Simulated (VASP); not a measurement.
Here is a VASP 6.6.1 calculation.

File INCAR:

```
SYSTEM = Cd
ALGO     = Normal         ! electronic algorithm
EDIFF    = 1E-8           ! SCF threshold, eV
ENCUT    = 500            ! plane-wave cutoff, eV
GGA      = RP             ! functional
GGA_COMPAT= .False.      
IBRION   = 6              ! ionic algorithm
ISIF     = 3              ! what is computed and relaxed
ISMEAR   = -1             ! smearing method
IVDW     = 13             ! dispersion correction
LASPH    = .True.         ! aspherical terms in the spheres
LCHARG   = .False.        ! write CHGCAR
LREAL    = .False.        ! projectors in reciprocal space
LWAVE    = .False.        ! write WAVECAR
NELM     = 120            ! most SCF steps
NFREE    = 2            
NSW      = 1              ! ionic steps
POTIM    = 0.015          ! step
PREC     = Accurate       ! precision mode
SIGMA    = 0.15           ! smearing width, eV
```

File KPOINTS:

```
k-points
0
Gamma
  7 7 7
  0 0 0
```

Contents of POSCAR:

```
Cd
1.0
    0.0000000000      2.2181497500      2.2181497500
    2.2181497500      0.0000000000      2.2181497500
    2.2181497500      2.2181497500      0.0000000000
Cd
1
Direct
    0.0000000000      0.0000000000      0.0000000000
```

Potentials or basis: VASP PAW PBE potentials, release 64 (Cd).

Command:

```console
$ cat potpaw_PBE.64/Cd/POTCAR > POTCAR
$ mpirun -np 1 vasp_std > vasp.out
```

What does it give for the elastic constants C11, C12, C44?

108, 22, 38 GPa.

Predict the Voigt bulk modulus.

51 GPa.

Estimate the dispersion energy per atom.

-0.787 eV.

Elastic tensor in Voigt notation (GPa, in the Cartesian axes of the cell as first typed):
```
108  22  22   0   0   0
 22 108  22   0   0   0
 22  22 108   0   0   0
  0   0   0  38   0   0
  0   0   0   0  38   0
  0   0   0   0   0  38
```

On the elastic constants: the cell is under a tension of 0.55 GPa (a pressure of −0.55 GPa), the mean of the first three numbers on OUTCAR's first "in kB" line. By the convention of its IBRION = 6 tables, VASP leaves the pressure out of the nine constants of the upper-left block (C11, C12, …, C33). The slopes of stress against strain, which give the moduli and decide stability, include it. So 0.55 GPa was taken from those nine, and the others, such as C44, are unchanged. That makes C11 108 GPa in place of 109.

Caveat: the PAW data sets were made with another functional, which shifts forces and pressure a little.

Time and hardware: the RPBE+D4 elastic-constant run behind this took 52 s (wall time) on one MPI rank of Intel Xeon 6975P-C (Granite Rapids). The host was shared, so the time is rough.
